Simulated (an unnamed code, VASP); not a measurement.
# Two plane-wave programs on NaCuP

```
Na Cu P
1.0
     1.93589   -3.35121    0.00019
    -5.80744   -3.35112    0.00117
     0.00104    0.00148   -8.85435
Na Cu P
4 4 4
Direct
  0.00005 0.99997 0.50001
  0.49997 0.49996 0.50001
  0.99979 0.00001 0.00000
  0.50002 0.50013 0.00002
  0.00051 0.66614 0.74999
  0.50045 0.16614 0.75000
  0.49963 0.83383 0.25000
  0.99942 0.33382 0.24996
  0.99957 0.66694 0.25008
  0.49937 0.16695 0.24995
  0.50063 0.83306 0.74998
  0.00059 0.33306 0.75000
```

Change from the starting cell: cell x2, atoms moved at random (sigma 0.15 Å) and cell strained at random (1.5 %), then relaxed without symmetry.

Alike in both runs: functional PBE; k mesh 6 × 4 × 4; occupations gaussian, width 0.2 eV; no spin polarisation.

The unnamed code relaxed the structure, and its values are those at the end. VASP's run is a single point on that final structure, the one shown.

|  | VASP | unnamed code |
| --- | --- | --- |
| version | VASP 6.6.1 | unnamed code |
| potentials or method | VASP PAW PBE potentials, release 64 (Na_pv, Cu, P), cutoff 520 eV | scalar-relativistic, plane waves, PAW |
| valence electrons in the cell | 92 | 132 |

```tsv
	VASP	unnamed code	unnamed code less VASP
gap on the k mesh at the Fermi level (eV)	none	none	-
pressure (GPa)	0.1	0.0	-0.10
```

A gap of «none» marks a metal or a gap that the smearing closes. The functional is the same, so the differences come from potentials, cutoffs and numerics. VASP's potentials hold 92 valence electrons a cell and the unnamed code's 132, so a difference there can come from the potentials and not from the codes.

Cost of the runs:

- unnamed code: 197 s of wall time on 4 threads of an Arm Neoverse V1, started by `dft run input.yaml --threads 4 --pin off --max-ram 8192MiB --backend cpu --events-out ev --progress --plain --runs-dir out`.

Each time is that of a single run on a shared host, so it is rough. The unnamed code's time covers its whole relaxation, of 6 steps. The unnamed code was a development build. These times show the scale of the cost.
